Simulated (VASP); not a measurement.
# Mg in VASP: further runs, part 2 of 3

VASP 6.6.1.

### 3 Electric field gradients, LDA (zz strain of +3 %)

Input file INCAR:

```
SYSTEM = Mg
  PREC = Accurate
  ENCUT = 520
  EDIFF = 1E-8
  ISMEAR = -1
  SIGMA = 0.03
  LREAL = .False.
  LASPH = .True.
  NELM = 120
  ALGO = Normal
  ISIF = 2
  LWAVE = .False.
  LCHARG = .False.
  LEFG = .True.
  NBANDS = 7
  GGA_COMPAT = .False.
```

Input file KPOINTS:

```
regular mesh
0
Gamma
  16 16 16
  0 0 0
```

Input file POSCAR:

```
Mg
1.0
    0.0000000000      2.2442560000      2.3115836800
    2.2442560000      0.0000000000      2.3115836800
    2.2442560000      2.2442560000      0.0000000000
Mg
1
Direct
    0.0000000000      0.0000000000      0.0000000000
```

Potentials or basis: VASP PAW LDA potentials, release 64 (Mg).

On the command line:

```
> cat potpaw_LDA.64/Mg/POTCAR > POTCAR
> mpirun -np 1 vasp_std > vasp.out
```

OUTCAR:

```text
SYSTEM = Mg
   PREC = Accurate
   ENCUT = 520
   EDIFF = 1E-8
   ISMEAR = -1
   LREAL = .False.
   LASPH = .True.
   NELM = 120
   ISIF = 2

 ion  position               nearest neighbor table
   1  0.000  0.000  0.000-

  LATTYP: Found a body centered tetragonal cell.
 ALAT       =     3.1738572726
 C/A-ratio  =     1.4566399692

  Lattice vectors:

 A1 = (  -2.2442560000,   0.0000000000,   2.3115836800)
 A2 = (   2.2442560000,   0.0000000000,   2.3115836800)
 A3 = (   0.0000000000,   2.2442560000,  -2.3115836800)

Analysis of symmetry for initial positions (statically):
=====================================================================
 Subroutine PRICEL returns:
 Original cell was already a primitive cell.

 Routine SETGRP: Setting up the symmetry group for a
 body centered tetragonal supercell.

 Subroutine GETGRP returns: Found 16 space group operations
 (whereof 16 operations were pure point group operations)
 out of a pool of 16 trial point group operations.

The static configuration has the point symmetry D_4h.

Analysis of symmetry for dynamics (positions and initial velocities):
=====================================================================
 Subroutine PRICEL returns:
 Original cell was already a primitive cell.

 Routine SETGRP: Setting up the symmetry group for a
 body centered tetragonal supercell.

 Subroutine GETGRP returns: Found 16 space group operations
 (whereof 16 operations were pure point group operations)
 out of a pool of 16 trial point group operations.

The dynamic configuration has the point symmetry D_4h.

[... 151 lines left out ...]
  band No.  band energies     occupation
      1      -4.4626      2.00000
      2      14.4654      0.00000
      3      14.6876      0.00000
      4      14.6876      0.00000
      5      16.3028      0.00000
      6      16.3028      0.00000
      7      16.3748      0.00000
[... 221 lines left out ...]
 k-point    24 :      -0.0625    0.0625    0.0000
  band No.  band energies     occupation
      1      -4.2291      2.00000
      2      12.3205      0.00000
      3      12.9228      0.00000
      4      14.9138      0.00000
      5      16.4726      0.00000
      6      16.8552      0.00000
      7      17.3363      0.00000

 [... further k-points ...]

------------------------ aborting loop because EDIFF is reached ----------------------------------------

  FORCE on cell =-STRESS in cart. coord.  units (eV):
  Direction    XX          YY          ZZ          XY          YZ          ZX
  --------------------------------------------------------------------------------------
  -------------------------------------------------------------------------------------
  Total       -0.3665234     -0.3665234     -0.3990874      0.0000000      0.0000000      0.0000000
  in kB      -25.2190030    -25.2190030    -27.4595991      0.0000000      0.0000000      0.0000000
  external PRESSURE =     -25.9658683 kB  Pullay stress =       0.0000000 kB

 VOLUME and BASIS-vectors are now :
 -----------------------------------------------------------------------------
  energy-cutoff  :      520.00
  volume of cell :       23.29
      direct lattice vectors                 reciprocal lattice vectors
     0.000000000  2.244256000  2.311583680    -0.222790983  0.222790983  0.216301925
     2.244256000  0.000000000  2.311583680     0.222790983 -0.222790983  0.216301925
     2.244256000  2.244256000  0.000000000     0.222790983  0.222790983 -0.216301925

 POSITION                                       TOTAL-FORCE (eV/Angst)
 -----------------------------------------------------------------------------------
      0.00000      0.00000      0.00000        -0.000000      0.000000      0.000000
 -----------------------------------------------------------------------------------
    total drift:                                0.000000     -0.000000     -0.000000

  FREE ENERGIE OF THE ION-ELECTRON SYSTEM (eV)
  ---------------------------------------------------
  free  energy   TOTEN  =        -1.7808764648 eV

  energy  without entropy=       -1.7793685648  energy(sigma->0) =       -1.78012251

 Electric field gradients (V/A^2)
---------------------------------------------------------------------
 ion       V_xx      V_yy      V_zz      V_xy      V_xz      V_yz
---------------------------------------------------------------------
   1       0.387     0.387    -0.773    -0.000    -0.000    -0.000
---------------------------------------------------------------------

 Electric field gradients after diagonalization (V/A^2)
 (convention: |V_zz| > |V_xx| > |V_yy|)
----------------------------------------------------------------------
 ion       V_xx      V_yy      V_zz     asymmetry (V_yy - V_xx)/ V_zz
----------------------------------------------------------------------
   1       0.387     0.387    -0.773       0.000
----------------------------------------------------------------------

           NMR quadrupolar parameters

 Cq : quadrupolar parameter    Cq=e*Q*V_zz/h
 eta: asymmetry parameters     (V_yy - V_xx)/ V_zz
 Q  : nuclear electric quadrupole moment in mb (millibarn)
----------------------------------------------------------------------
 ion       Cq(MHz)       eta       Q (mb)
----------------------------------------------------------------------
   1      -0.002       0.000       1.000
----------------------------------------------------------------------
```

OSZICAR:

```text
N       E                     dE             d eps       ncg     rms          rms(c)
DAV:   1    -0.111761079519E+01   -0.11176E+01   -0.76815E+02  5194   0.191E+02
DAV:   2    -0.178898573933E+01   -0.67137E+00   -0.64992E+00  6433   0.113E+01
DAV:   3    -0.179135364454E+01   -0.23679E-02   -0.23663E-02  6587   0.735E-01
DAV:   4    -0.179135635839E+01   -0.27138E-05   -0.27139E-05  7203   0.202E-02
DAV:   5    -0.179135636181E+01   -0.34287E-08   -0.35613E-08  6636   0.380E-04    0.644E-01
DAV:   6    -0.178548491429E+01    0.58714E-02   -0.56160E-04  6363   0.103E-01    0.408E-01
DAV:   7    -0.178087973604E+01    0.46052E-02   -0.19382E-03  6097   0.188E-01    0.220E-02
DAV:   8    -0.178087685887E+01    0.28772E-05   -0.89212E-06  7371   0.160E-02    0.473E-03
DAV:   9    -0.178087646451E+01    0.39436E-06   -0.22804E-07  6692   0.196E-03    0.571E-04
DAV:  10    -0.178087646477E+01   -0.25909E-09   -0.12988E-09  6979   0.207E-04
   1 F= -.17808765E+01 E0= -.17801225E+01  d E =-.150790E-02
```

Wall time 29 s (1 thread of Intel Xeon (Emerald Rapids), shared host); peak memory 0.17 GiB.

What came out:

```
Free energy                             : -1.7809 eV
Pressure                                : -2.6 GPa
Band gap on the k mesh                  : zero (bands 1 and 2 overlap by 2.82 eV)
Largest electric field gradient by atom : Mg -0.8 V/Å²
```

Levels at points of the mesh, in eV from the Fermi level:
```
           k point  band 1  band 2  band 3  band 4  band 5
(0.00, 0.00, 0.00)   -6.85   12.08   12.30   12.30   13.92
(0.50, 0.00, 0.00)   -1.64   -1.32   10.88   11.41   11.44
(0.50, 0.50, 0.00)   -0.44    0.47    6.30    7.10    7.10
(0.50, 0.00, 0.50)   -0.08    0.92    6.01    6.60    6.73
```

Electric field gradients, principal values (V/Å²):
```
atom  least  middle  greatest (by size)
1 Mg  0.387   0.387              -0.773
```

Caveat: the cell differs from its parent crystal (zz strain of +3 %); without QUAD_EFG the Cq values of the log hold for a quadrupole moment of 1 mb, not for the nuclei.

### 4 Electric field gradients, LDA (equal xy, yz and zx shear strains of -1 %)

Input file INCAR:

```
SYSTEM = Mg
PREC = Accurate ; ENCUT = 520
EDIFF = 1E-8 ; ISMEAR = -1
SIGMA = 0.03 ; LREAL = .False.
LASPH = .True. ; NELM = 100
ALGO = Normal ; ISIF = 2
LWAVE = .False. ; LCHARG = .False.
LEFG = .True. ; NBANDS = 7
```

KPOINTS is that of step 3.

Input file POSCAR:

```
Mg
1.0
   -0.0224425600      2.2330347200      2.2330347200
    2.2330347200     -0.0224425600      2.2330347200
    2.2330347200      2.2330347200     -0.0224425600
Mg
1
Direct
    0.0000000000      0.0000000000      0.0000000000
```

Potentials or basis: VASP PAW LDA potentials, release 64 (Mg).

On the command line:

```
> cat potpaw_LDA.64/Mg/POTCAR > POTCAR
> mpirun -np 1 vasp_std > vasp.out
```

OUTCAR:

```text
SYSTEM = Mg
   PREC = Accurate
   ENCUT = 520
   EDIFF = 1E-8
   ISMEAR = -1
   LREAL = .False.
   LASPH = .True.
   NELM = 100
   ISIF = 2

 ion  position               nearest neighbor table
   1  0.000  0.000  0.000-

  LATTYP: Found a trigonal (rhomboedric) cell.
 ALAT       =     3.1580677304
 COS(alpha) =     0.4899250057

  Lattice vectors:

 A1 = (  -0.0224425600,   2.2330347200,   2.2330347200)
 A2 = (   2.2330347200,  -0.0224425600,   2.2330347200)
 A3 = (   2.2330347200,   2.2330347200,  -0.0224425600)

Analysis of symmetry for initial positions (statically):
=====================================================================
 Subroutine PRICEL returns:
 Original cell was already a primitive cell.

 Routine SETGRP: Setting up the symmetry group for a
 trigonal (rhombohedral) supercell.

 Subroutine GETGRP returns: Found 12 space group operations
 (whereof 12 operations were pure point group operations)
[... 419 lines left out ...]

 VOLUME and BASIS-vectors are now :
 -----------------------------------------------------------------------------
  energy-cutoff  :      520.00
  volume of cell :       22.61
      direct lattice vectors                 reciprocal lattice vectors
    -0.022442560  2.233034720  2.233034720    -0.220562961  0.222802179  0.222802179
     2.233034720 -0.022442560  2.233034720     0.222802179 -0.220562961  0.222802179
     2.233034720  2.233034720 -0.022442560     0.222802179  0.222802179 -0.220562961

 POSITION                                       TOTAL-FORCE (eV/Angst)
 -----------------------------------------------------------------------------------
      0.00000      0.00000      0.00000         0.000000      0.000000     -0.000000
 -----------------------------------------------------------------------------------
    total drift:                                0.000000      0.000000     -0.000000

  FREE ENERGIE OF THE ION-ELECTRON SYSTEM (eV)
  ---------------------------------------------------
  free  energy   TOTEN  =        -1.7898041606 eV

  energy  without entropy=       -1.7883872051  energy(sigma->0) =       -1.78909568

 Electric field gradients (V/A^2)
---------------------------------------------------------------------
 ion       V_xx      V_yy      V_zz      V_xy      V_xz      V_yz
---------------------------------------------------------------------
   1      -0.000     0.000    -0.000    -0.324    -0.324    -0.324
---------------------------------------------------------------------

 Electric field gradients after diagonalization (V/A^2)
 (convention: |V_zz| > |V_xx| > |V_yy|)
----------------------------------------------------------------------
 ion       V_xx      V_yy      V_zz     asymmetry (V_yy - V_xx)/ V_zz
----------------------------------------------------------------------
   1       0.324     0.324    -0.648       0.000
----------------------------------------------------------------------

           NMR quadrupolar parameters

 Cq : quadrupolar parameter    Cq=e*Q*V_zz/h
 eta: asymmetry parameters     (V_yy - V_xx)/ V_zz
 Q  : nuclear electric quadrupole moment in mb (millibarn)
----------------------------------------------------------------------
 ion       Cq(MHz)       eta       Q (mb)
----------------------------------------------------------------------
   1      -0.002       0.000       1.000
----------------------------------------------------------------------
```

OSZICAR:

```text
N       E                     dE             d eps       ncg     rms          rms(c)
DAV:   1    -0.115120309726E+01   -0.11512E+01   -0.81191E+02  6321   0.196E+02
DAV:   2    -0.179771374952E+01   -0.64651E+00   -0.62793E+00  7637   0.111E+01
DAV:   3    -0.180021897443E+01   -0.25052E-02   -0.25027E-02  7693   0.748E-01
DAV:   4    -0.180022223916E+01   -0.32647E-05   -0.32645E-05  8617   0.199E-02
DAV:   5    -0.180022224133E+01   -0.21686E-08   -0.23014E-08  7847   0.380E-04    0.640E-01
DAV:   6    -0.179436696282E+01    0.58553E-02   -0.50858E-04  7623   0.977E-02    0.406E-01
DAV:   7    -0.178980730048E+01    0.45597E-02   -0.17568E-03  7315   0.179E-01    0.216E-02
DAV:   8    -0.178980451395E+01    0.27865E-05   -0.90977E-06  8666   0.160E-02    0.464E-03
DAV:   9    -0.178980416286E+01    0.35109E-06   -0.23197E-07  8043   0.202E-03    0.570E-04
DAV:  10    -0.178980416059E+01    0.22722E-08   -0.15629E-09  8022   0.223E-04
   1 F= -.17898042E+01 E0= -.17890957E+01  d E =-.141696E-02
```

It took 41 s on 1 thread of AMD EPYC 7R13 (Zen 3), shared host; peak memory 0.15 GiB.

Results:

| Item | Value |
| --- | --- |
| Free energy | -1.7898 eV |
| Pressure | -1.7 GPa |
| Band gap on the k mesh | zero (bands 1 and 2 overlap by 2.80 eV) |
| Largest electric field gradient by atom | Mg -0.6 V/Å² |

Electric field gradients, principal values (V/Å²):
```tsv
atom	least	middle	greatest (by size)
1 Mg	0.324	0.324	-0.648
```

Caveat: the cell differs from its parent crystal (equal xy, yz and zx shear strains of -1 %); without QUAD_EFG the Cq values of the log hold for a quadrupole moment of 1 mb, not for the nuclei.

(Continued in part 3 of 3.)
